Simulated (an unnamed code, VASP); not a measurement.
# Two plane-wave programs on SiO2

File POSCAR:

```
SiO2
1.0
   -2.5429498631      2.5429498631      3.4586543989
    2.5429498631     -2.5429498631      3.4586543989
    2.5429498631      2.5429498631     -3.4586543989
Si O
2 4
Direct
    0.0000000000      0.0000000000      0.0000000000
    0.7500000000      0.2500000000      0.5000000000
    0.9731664815      0.6250000000      0.8481664815
    0.3750000000      0.2231664815      0.3481664815
    0.7768335185      0.1250000000      0.1518335185
    0.8750000000      0.0268335185      0.6518335185
```

Contents of INCAR.step1:

```
  PREC = Accurate
  ENCUT = 520
  ISMEAR = 0
  SIGMA = 0.05
  LREAL = False
  LASPH = True
  NELM = 60
  NBANDS = 25
  GGA = PE
  ALGO = Normal
  EDIFF = 1E-4
  LWAVE = True
  LCHARG = False
```

File INCAR.step2:

```
  PREC = Accurate
  ENCUT = 520
  EDIFF = 1E-6
  ISMEAR = 0
  SIGMA = 0.05
  LREAL = False
  LASPH = True
  NELM = 60
  ALGO = Normal
  ISIF = 2
  LWAVE = False
  LCHARG = False
  METAGGA = R2SCAN
  LMIXTAU = True
  NBANDS = 25
  ISTART = 1
```

The input KPOINTS:

```
regular mesh
0
Gamma
  8 8 8
```

Input for the unnamed code:

```yaml
crystal:
  lattice:
    - [-2.5429498631, 2.5429498631, 3.4586543989]
    - [2.5429498631, -2.5429498631, 3.4586543989]
    - [2.5429498631, 2.5429498631, -3.4586543989]
  atoms:
    - { symbol: Si, position: [0.0, 0.0, 0.0] }
    - { symbol: Si, position: [0.75, 0.25, 0.5] }
    - { symbol: O, position: [0.9731664815, 0.625, 0.8481664815] }
    - { symbol: O, position: [0.375, 0.2231664815, 0.3481664815] }
    - { symbol: O, position: [0.7768335185, 0.125, 0.1518335185] }
    - { symbol: O, position: [0.875, 0.0268335185, 0.6518335185] }
basis:
  ecutwfc: 500
kpoints:
  mp_grid: { grid: [8, 8, 8] }
hamiltonian:
  xc: r2scan
scf:
  occupations: { method: gaussian, width: 0.05 }
output:
  forces: true
  stress: true
  eigenvalues: true
```

Alike in both runs: task single point; functional r2SCAN; k mesh 8 × 8 × 8; occupations gaussian, width 0.05 eV; no spin polarisation.

|  | VASP | unnamed code |
| --- | --- | --- |
| version | VASP 6.6.1 | unnamed code |
| potentials or method | VASP PAW PBE potentials, release 64 (Si, O) | scalar-relativistic, plane waves, PAW |
| plane-wave cutoff (eV) | 520 | 500 |
| valence electrons in the cell | 32 | 32 |

|  | VASP | unnamed code | unnamed code less VASP |
| --- | --- | --- | --- |
| gap on the k mesh at the Fermi level (eV) | 6.53 | 6.53 | +0.002 |
| least direct gap on the mesh (eV) | 6.53 | 6.53 | +0.002 |
| pressure (GPa) | -0.5 | -0.7 | -0.19 |
| traceless stress, the component that is largest in VASP (GPa) | 2.87 | 2.87 | +0.005 |
| rms of the force components (eV/Å) | 0.054 | 0.054 | +0.0008 |

VASP's potentials were made for PBE, not for r2SCAN. Atom by atom the forces differ by 0.001 eV/Å (rms over components).

Run times:

- unnamed code: 44 s of wall time on 1 thread of an Intel Xeon at 2.5 GHz (Skylake/Cascade Lake), started by `dft run input.yaml --threads 1 --pin off --max-ram 2560MiB --backend cpu --events-out ev --progress --plain --runs-dir out`.

Each run was timed once on a shared host, so it is rough. A time includes anything else that the run computed. The unnamed code was a development build. These times show the scale of the cost.
